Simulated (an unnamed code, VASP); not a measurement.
## CdF2 in VASP and in the unnamed code

POSCAR

```
CdF2
1.0
    0.0000000000      2.6825809990      2.6825809990
    2.6825809990      0.0000000000      2.6825809990
    2.6825809990      2.6825809990      0.0000000000
Cd F
1 2
Direct
    0.0000000000      0.0000000000      0.0000000000
    0.2500000000      0.2500000000      0.2500000000
    0.7500000000      0.7500000000      0.7500000000
```

INCAR.step1

```
SYSTEM = CdF2
ALGO = Normal
EDIFF = 1E-5
ENCUT = 520
GGA = PE
ISIF = 2
ISMEAR = 0
LASPH = .TRUE.
LCHARG = .FALSE.
LREAL = .FALSE.
LWAVE = .TRUE.
NBANDS = 20
NELM = 80
PREC = Accurate
SIGMA = 0.01
```

The input INCAR.step2:

```
SYSTEM = CdF2
AEXX = 0.75
ALGO = Normal
EDIFF = 1E-7
ENCUT = 520
GGA = PE
ISIF = 2
ISMEAR = 0
ISTART = 1
LASPH = .TRUE.
LCHARG = .FALSE.
LHFCALC = .TRUE.
LREAL = .FALSE.
LWAVE = .FALSE.
NBANDS = 20
NELM = 80
PREC = Accurate
PRECFOCK = Normal
SIGMA = 0.01
```

KPOINTS

```
k-points
0
G
  4 4 4
  0 0 0
```

Input for the unnamed code:

```yaml
crystal:
  lattice:
    - [0.0, 2.682580999, 2.682580999]
    - [2.682580999, 0.0, 2.682580999]
    - [2.682580999, 2.682580999, 0.0]
  atoms:
    - { symbol: Cd, position: [0.0, 0.0, 0.0] }
    - { symbol: F, position: [0.25, 0.25, 0.25] }
    - { symbol: F, position: [0.75, 0.75, 0.75] }
kpoints:
  mp_grid: { grid: [4, 4, 4] }
hamiltonian:
  xc: { exchange: pbe, correlation: pbe, exx: { coeff: 0.75 } }
scf:
  occupations: { method: fixed }
  n_extra_bands: 4
output:
  forces: true
  stress: true
  eigenvalues: true
```

Alike in both runs: task single point; functional PBE-based global hybrid with a share of 0.75 of exact exchange; k mesh 4 × 4 × 4; no spin polarisation.

```csv
,VASP,unnamed code
version,VASP 6.6.1,unnamed code
potentials or method,"VASP PAW PBE potentials, release 64 (Cd, F)",plane waves
plane-wave cutoff (eV),520,420
occupations,"gaussian, width 0.01 eV",fixed
valence electrons in the cell,26,34
```

|  | VASP | unnamed code | unnamed code less VASP |
| --- | --- | --- | --- |
| gap on the k mesh at the Fermi level (eV) | 12.13 | 12.20 | +0.068 |
| pressure (GPa) | -2.6 | -3.5 | -0.95 |

VASP's potentials were made for PBE, not for PBE-based global hybrid. VASP's potentials hold 26 valence electrons a cell and the unnamed code's 34, so a difference there can come from the potentials and not from the codes. The unnamed code's warnings: stress exchange threshold loose, stress scf threshold loose.

The k mesh is coarse, so the values compare programs but aren't converged.

How long it took:

- unnamed code: 7.8 s of wall time on 4 threads (processor not recorded), started by `dft run input.yaml --threads 4 --pin off --max-ram 3686MiB --backend cpu --events-out ev --progress --plain --runs-dir out`.

Each time is that of a single run on a shared host, so it is rough. A run may also have computed things that aren't shown. The unnamed code was a development build.
